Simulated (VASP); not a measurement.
# Hf3Si4O16 (a cell with a defect) in VASP: single point with PBE

Aim: the single point of Hf3Si4O16 (a cell with a defect) with PBE.

Program: VASP 6.6.1. These are calculated values, not measurements. Logs are shortened: lines on timing, memory, paths and dates and some standing lists are left out, and cuts for length are marked.

**1. The cell of the first run**

The cell holds a defect, 23 atoms: a = 6.647 Å, b = 6.647 Å, c = 6.015 Å, α = 90.00°, β = 90.00°, γ = 90.00°.

**2. Single point, PBE**

The input, INCAR:

```
SYSTEM = Hf3Si4O16
  PREC = Accurate
  ENCUT = 520
  EDIFF = 1E-6
  ISMEAR = -1
  SIGMA = 0.01
  LREAL = .FALSE.
  LASPH = .TRUE.
  NELM = 120
  ALGO = Normal
  ISIF = 2
  LWAVE = .FALSE.
  LCHARG = .FALSE.
  GGA = PE
  NBANDS = 88
  NELECT = 146.0
  GGA_COMPAT = .FALSE.
```

The input, KPOINTS:

```
Automatic mesh
0
Gamma
  1 1 1
  0.25 0.25 0.25
```

The input, POSCAR:

```
Hf3Si4O16
1.0
    6.6465279200      0.0000000000      0.0000000000
    0.0000000000      6.6465279200      0.0000000000
    0.0000000000      0.0000000000      6.0147349600
Hf Si O
3 4 16
Direct
   -0.0000160986     -0.0032198766      0.0354667332
   -0.4029776196      0.5260639904      0.4963181287
    0.5009021312      0.0044539044      0.7474206311
    0.0594809809      0.4980007667      0.8237357145
    0.4993793812      0.0088058007      0.2558510076
    0.0029889290     -0.0009945042      0.5065177469
    0.4594189683      0.5007769530     -0.0396547814
    0.0107669750      0.8147270372      0.3329215690
    0.5399751635      0.2979960400      0.8329968042
    0.2573378192      0.4977525168      0.6569910439
    0.6879855249     -0.0053536223      0.0904422229
    0.3233091060      0.0003129453      0.0699251094
    0.8603833564      0.5028360732      0.6023535574
    0.0122402254      0.1810312113      0.3308177356
    0.5372981266      0.7002562926      0.8190367544
    0.2423934751      0.4984515284      0.0702227119
    0.7990308720     -0.0071058153      0.6593158346
   -0.0250562402      0.7136724704      0.9173637802
    0.4943263670      0.1925946924      0.4330609773
   -0.0222103934      0.2780508895      0.9077199638
    0.4902713175      0.8212364509      0.4297015608
    0.1881451511     -0.0042468790      0.6895803435
    0.6192174395      0.5086550513      0.1732994067
```

Potentials or basis: VASP PAW PBE potentials, release 64 (Hf_pv, Si, O).

The run is started by

```console
cat potpaw_PBE.64/Hf_pv/POTCAR potpaw_PBE.64/Si/POTCAR potpaw_PBE.64/O/POTCAR > POTCAR
mpirun -np 1 vasp_std > vasp.out
```

OUTCAR:

```text
SYSTEM = Hf3Si4O16
   PREC = Accurate
   ENCUT = 520
   EDIFF = 1E-6
   ISMEAR = -1
   LREAL = .FALSE.
   LASPH = .TRUE.
   NELM = 120
   ISIF = 2
   GGA = PE
   NELECT = 146.0

 ion  position               nearest neighbor table
   1  1.000  0.997  0.035-  18 2.02  20 2.03  11 2.10  12 2.16  14 2.16   8 2.16  22 2.43  17 2.63
                             6 2.83   6 3.18   3 3.74   3 3.75
   2  0.597  0.526  0.496-  13 1.87  23 1.95  21 2.12  15 2.29  19 2.35  10 2.46   9 2.56   7 2.94
                             7 3.36   3 3.58   3 3.84
   3  0.501  0.004  0.747-   9 2.03  17 2.05  15 2.08  22 2.11  21 2.27  19 2.27  12 2.27  11 2.41
                             5 2.96   5 3.06   2 3.58   1 3.74   1 3.75   2 3.84
   4  0.059  0.498  0.824-  20 1.64  18 1.64  10 1.65  13 1.88  16 1.92   7 2.78
   5  0.499  0.009  0.256-  11 1.60  12 1.62  19 1.62  21 1.63   3 2.96   3 3.06
   6  0.003  0.999  0.507-  14 1.61   8 1.61  17 1.64  22 1.65   1 2.83   1 3.18
   7  0.459  0.501  0.960-  16 1.59   9 1.64  15 1.66  23 1.66  10 2.27   4 2.78   2 2.94   2 3.36

   8  0.011  0.815  0.333-   6 1.61   1 2.16
   9  0.540  0.298  0.833-   7 1.64   3 2.03   2 2.56
  10  0.257  0.498  0.657-   4 1.65   7 2.27   2 2.46
  11  0.688  0.995  0.090-   5 1.60   1 2.10   3 2.41
  12  0.323  0.000  0.070-   5 1.62   1 2.16   3 2.27
  13  0.860  0.503  0.602-   2 1.87   4 1.88
  14  0.012  0.181  0.331-   6 1.61   1 2.16
  15  0.537  0.700  0.819-   7 1.66   3 2.08   2 2.29
  16  0.242  0.498  0.070-   7 1.59   4 1.92
  17  0.799  0.993  0.659-   6 1.64   3 2.05   1 2.63
  18  0.975  0.714  0.917-   4 1.64   1 2.02
  19  0.494  0.193  0.433-   5 1.62   3 2.27   2 2.35
  20  0.978  0.278  0.908-   4 1.64   1 2.03
  21  0.490  0.821  0.430-   5 1.63   2 2.12   3 2.27
  22  0.188  0.996  0.690-   6 1.65   3 2.11   1 2.43
  23  0.619  0.509  0.173-   7 1.66   2 1.95

  LATTYP: Found a simple tetragonal cell.
 ALAT       =     6.6465279200
 C/A-ratio  =     0.9049439094

  Lattice vectors:

 A1 = (   6.6465279200,   0.0000000000,   0.0000000000)
 A2 = (   0.0000000000,   6.6465279200,   0.0000000000)
 A3 = (   0.0000000000,   0.0000000000,   6.0147349600)

Analysis of symmetry for initial positions (statically):
=====================================================================
 Subroutine PRICEL returns:
 Original cell was already a primitive cell.

 Routine SETGRP: Setting up the symmetry group for a
 simple tetragonal supercell.

 Subroutine GETGRP returns: Found  1 space group operations
 (whereof  1 operations were pure point group operations)
 out of a pool of 16 trial point group operations.

The static configuration has the point symmetry C_1 .

Analysis of symmetry for dynamics (positions and initial velocities):
=====================================================================
 Subroutine PRICEL returns:
 Original cell was already a primitive cell.

 Routine SETGRP: Setting up the symmetry group for a
 simple tetragonal supercell.

 Subroutine GETGRP returns: Found  1 space group operations
 (whereof  1 operations were pure point group operations)
 out of a pool of 16 trial point group operations.

The dynamic configuration has the point symmetry C_1 .

 Subroutine INISYM returns: Found  1 space group operations
 (whereof  1 operations are pure point group operations),
 and found     1 'primitive' translations

----------------------------------------------------------------------------------------

                                     Primitive cell

  volume of cell :     265.7089

  direct lattice vectors                    reciprocal lattice vectors
     6.646527920  0.000000000  0.000000000     0.150454495  0.000000000  0.000000000
     0.000000000  6.646527920  0.000000000     0.000000000  0.150454495  0.000000000
     0.000000000  0.000000000  6.014734960     0.000000000  0.000000000  0.166258365

  length of vectors
     6.646527920  6.646527920  6.014734960     0.150454495  0.150454495  0.166258365

  position of ions in fractional coordinates (direct lattice)
     0.999983901  0.996780123  0.035466733
     0.597022380  0.526063990  0.496318129
     0.500902131  0.004453904  0.747420631
     0.059480981  0.498000767  0.823735715
     0.499379381  0.008805801  0.255851008
     0.002988929  0.999005496  0.506517747
[... 15 lines left out ...]
     0.188145151  0.995753121  0.689580343
     0.619217439  0.508655051  0.173299407

  ion indices of the primitive-cell ions
   primitive index   ion index
                 1           1
                 2           2
                 3           3
                 4           4
                 5           5
                 6           6
[... 15 lines left out ...]
                22          22
                23          23

----------------------------------------------------------------------------------------

 KPOINTS: Automatic mesh

Automatic generation of k-mesh.
 Grid dimensions read from file:
 generate k-points for:    1    1    1

 Generating k-lattice:

  Cartesian coordinates                     Fractional coordinates (reciprocal lattice)
     0.150454495  0.000000000  0.000000000     1.000000000  0.000000000  0.000000000
     0.000000000  0.150454495  0.000000000     0.000000000  1.000000000  0.000000000
     0.000000000  0.000000000  0.166258365     0.000000000  0.000000000  1.000000000

  Length of vectors
     0.150454495  0.150454495  0.166258365

  Shift w.r.t. Gamma in fractional coordinates (k-lattice)
     0.250000000  0.250000000  0.250000000

 Subroutine IBZKPT returns following result:
 ===========================================

 Found      4 irreducible k-points:

 Following reciprocal coordinates:
            Coordinates               Weight
  0.250000  0.250000  0.250000      2.000000
 -0.250000  0.250000  0.250000      2.000000
 -0.250000 -0.250000  0.250000      2.000000
  0.250000 -0.250000  0.250000      2.000000
   k-points           NKPTS =      4   k-points in BZ     NKDIM =      4   number of bands    NBANDS=     88
   number of dos      NEDOS =    301   number of ions     NIONS =     23
   total plane-waves  NPLWV = 120000
   dimension x,y,z NGX =    50 NGY =   50 NGZ =   48
   dimension x,y,z NGXF=   100 NGYF=  100 NGZF=   96
   ions per type =               3   4  16
   NGX,Y,Z   is equivalent  to a cutoff of  12.51, 12.51, 13.27 a.u.
   NGXF,Y,Z  is equivalent  to a cutoff of  25.01, 25.01, 26.53 a.u.
 SYSTEM =  Hf3Si4O16
   PREC   = accura    normal or accurate (medium, high low for compatibility)
   ISTART =      0    job   : 0-new  1-cont  2-samecut
   ICHARG =      2    charge: 1-file 2-atom 10-const
   ISPIN  =      1    spin polarized calculation?
   LNONCOLLINEAR =      F non collinear calculations
   LSORBIT =      F    spin-orbit coupling
   LASPH  =      T    aspherical Exc in radial PAW
   ENCUT  =  520.0 eV  38.22 Ry    6.18 a.u.  12.36 12.36 11.18*2*pi/ulx,y,z
   NELM   =    120;   NELMIN=  2; NELMDL= -5     # of ELM steps
   EDIFF  = 0.1E-05   stopping-criterion for ELM
   LREAL  =      F    real-space projection
   EDIFFG = 0.1E-04   stopping-criterion for IOM
   NSW    =      0    number of steps for IOM
   IBRION =     -1    ionic relax: 0-MD 1-quasi-New 2-CG
   NFREE  =      0    steps in history (QN), initial steepest desc. (CG)
   ISIF   =      2    stress and relaxation
   ISYM   =      2    0-nonsym 1-usesym 2-fastsym
   POTIM  = 0.5000    time-step for ionic-motion
   TEBEG  =    0.0;   TEEND  =   0.0 temperature during run
   PSTRESS=    0.0 pullay stress
   NELECT =     146.0000    total number of electrons
   NUPDOWN=      -1.0000    fix difference up-down
   EMIN   =  10.00;   EMAX   =-10.00  energy-range for DOS
   EFERMI =   0.00;   METHOD = LEGACY
   ISMEAR =    -1;   SIGMA  =   0.01  broadening in eV -4-tet -1-fermi 0-gaus
   EFERMI_NEDOS =   21; number of points for ismear=-14 and -15
   IALGO  =     38    algorithm
   IMIX   =      4    mixing-type and parameters
     AMIX     =   0.40;   BMIX     =  1.00
     AMIX_MAG =   1.60;   BMIX_MAG =  1.00
  volume/ion in A,a.u.               =      11.55        77.96
  Fermi-wavevector in a.u.,A,eV,Ry     =   1.340881  2.533899 24.462774  1.797963
  Thomas-Fermi vector in A             =   2.469159
   LORBIT       =      0    0 simple, 1 ext, 2 COOP (PROOUT), +10 PAW based schemes
   GGA     = PE    functional components
   LHFCALC =     F    Hartree Fock is set to
   AEXX    =    0.0000 exact exchange contribution
   IVDW    =     0    specifies the selected vdW correction
   LEPSILON=     F    determine dielectric tensor
   LRPA    =     F    only Hartree local field effects (RPA)
 non-spin polarized calculation
  energy-cutoff  :      520.00
  volume of cell :      265.71
 maximum number of plane-waves:      7149
 NGX is ok and might be reduce to    50
   NGX = 25   NGY = 25   NGZ = 23

 number of electron     145.9999988 magnetization

 Free energy of the ion-electron system (eV)
  ---------------------------------------------------
  ext. energy  EPLUGINS =         0.00000000
  ---------------------------------------------------
  free energy    TOTEN  =      -177.64571971 eV

  energy without entropy =     -177.64571971  energy(sigma->0) =     -177.64571971

 E-fermi :   3.3234     XC(G=0): -10.6378

 val. band max:        3.0636987019   @ k =  -0.2500   0.2500   0.2500
 cond. band min:       7.4214301837   @ k =  -0.2500  -0.2500   0.2500
 fundamental gap:      4.3577314818
 Fermi energy:         3.3234126712

 k-point     1 :       0.2500    0.2500    0.2500
  band No.  band energies     occupation
      1     -27.8864      2.00000
      2     -27.8237      2.00000
      3     -27.8039      2.00000
      4     -27.4270      2.00000
      5     -27.3936      2.00000
      6     -27.3911      2.00000
[... 77 lines left out ...]
     84       9.5801      0.00000
     85       9.6987      0.00000

 k-point     2 :      -0.2500    0.2500    0.2500
  band No.  band energies     occupation
      1     -27.8863      2.00000
      2     -27.8237      2.00000
      3     -27.8040      2.00000
      4     -27.4270      2.00000
      5     -27.3936      2.00000
      6     -27.3911      2.00000
[... 77 lines left out ...]
     84       9.5633      0.00000
     85       9.6965      0.00000

 k-point     3 :      -0.2500   -0.2500    0.2500
  band No.  band energies     occupation
      1     -27.8864      2.00000
      2     -27.8237      2.00000
      3     -27.8040      2.00000
      4     -27.4272      2.00000
      5     -27.3934      2.00000
      6     -27.3911      2.00000
[... 77 lines left out ...]
     84       9.5643      0.00000
     85       9.7134      0.00000

 k-point     4 :       0.2500   -0.2500    0.2500
  band No.  band energies     occupation
      1     -27.8864      2.00000
      2     -27.8237      2.00000
      3     -27.8039      2.00000
      4     -27.4272      2.00000
      5     -27.3934      2.00000
      6     -27.3911      2.00000
[... 77 lines left out ...]
     84       9.5950      0.00000
     85       9.6518      0.00000
 [bands above 85 left out]

------------------------ aborting loop because EDIFF is reached ----------------------------------------

  FORCE on cell =-STRESS in cart. coord.  units (eV):
  Direction    XX          YY          ZZ          XY          YZ          ZX
  --------------------------------------------------------------------------------------
  -------------------------------------------------------------------------------------
  Total       37.2531383     39.7271260     42.3879775     -0.8663388      0.2680335      0.3931224
  in kB      224.6297560    239.5474588    255.5919174     -5.2238678      1.6161942      2.3704576
  external PRESSURE =     239.9230441 kB  Pullay stress =       0.0000000 kB

 VOLUME and BASIS-vectors are now :
 -----------------------------------------------------------------------------
  energy-cutoff  :      520.00
  volume of cell :      265.71
      direct lattice vectors                 reciprocal lattice vectors
     6.646527920  0.000000000  0.000000000     0.150454495  0.000000000  0.000000000
     0.000000000  6.646527920  0.000000000     0.000000000  0.150454495  0.000000000
     0.000000000  0.000000000  6.014734960     0.000000000  0.000000000  0.166258365

 POSITION                                       TOTAL-FORCE (eV/Angst)
 -----------------------------------------------------------------------------------
      6.64642      6.62513      0.21332        -0.002416     -0.036395      0.073688
      3.96813      3.49650      2.98522        -1.728154     -1.472935      1.173808
      3.32926      0.02960      4.49554         0.140817      0.049571      0.126221
      0.39534      3.30998      4.95455         0.024902      0.011579     -0.191507
      3.31914      0.05853      1.53888         0.130098      0.025578     -0.038406
      0.01987      6.63992      3.04657         0.015724     -0.158776      0.019656
[... 15 lines left out ...]
      1.25051      6.61830      4.14764         0.317022      0.072070     -0.037774
      4.11565      3.38079      1.04235         0.003332      0.109104      0.362487
 -----------------------------------------------------------------------------------
    total drift:                               -0.001570     -0.000090     -0.001082

  FREE ENERGIE OF THE ION-ELECTRON SYSTEM (eV)
  ---------------------------------------------------
  free  energy   TOTEN  =      -177.6457197069 eV

  energy  without entropy=     -177.6457197069  energy(sigma->0) =     -177.64571971
```

It took 2.7 min on 1 thread of Intel Xeon (Emerald Rapids), shared host; peak memory 0.37 GiB.

Results:

| Item | Value |
| --- | --- |
| Free energy | -177.6457 eV |
| Largest force | 2.556 eV/Å |

Forces on the atoms (eV/Å):
```
Hf  -0.002 -0.036  0.074
Hf  -1.728 -1.473  1.174
Hf   0.141  0.050  0.126
Si   0.025  0.012 -0.192
Si   0.130  0.026 -0.038
Si   0.016 -0.159  0.020
Si   0.316  0.077  0.321
O   -0.010  0.072 -0.231
O    0.099  0.159 -0.392
O    0.143  0.088 -0.409
O    0.086  0.223 -0.460
O   -0.020  0.087 -0.116
O   -0.249  0.073 -0.109
O   -0.061  0.043 -0.134
O    0.087 -0.016 -0.187
O   -0.018  0.024 -0.052
O   -0.112  0.193  0.192
O    0.207  0.251 -0.149
O    0.291  0.246  0.057
O    0.129 -0.164  0.022
O    0.211  0.045  0.160
O    0.317  0.072 -0.038
O    0.003  0.109  0.362
```

Levels at points of the mesh, in eV from the Fermi level:
| k point | band 69 | band 70 | band 71 | band 72 | band 73 | band 74 | band 75 | band 76 | band 77 | band 78 |
| --- | --- | --- | --- | --- | --- | --- | --- | --- | --- | --- |
| (0.25, 0.25, 0.25) | -0.80 | -0.54 | -0.48 | -0.33 | -0.27 | 4.14 | 4.26 | 4.50 | 4.60 | 4.90 |

Caveat: the cell carries a net charge on a neutralising background, which shifts energy and pressure; the cell is charged against a uniform background, so pressure and absolute levels hang on convention; spin-orbit coupling is left out, which moves the levels of the heavy elements.
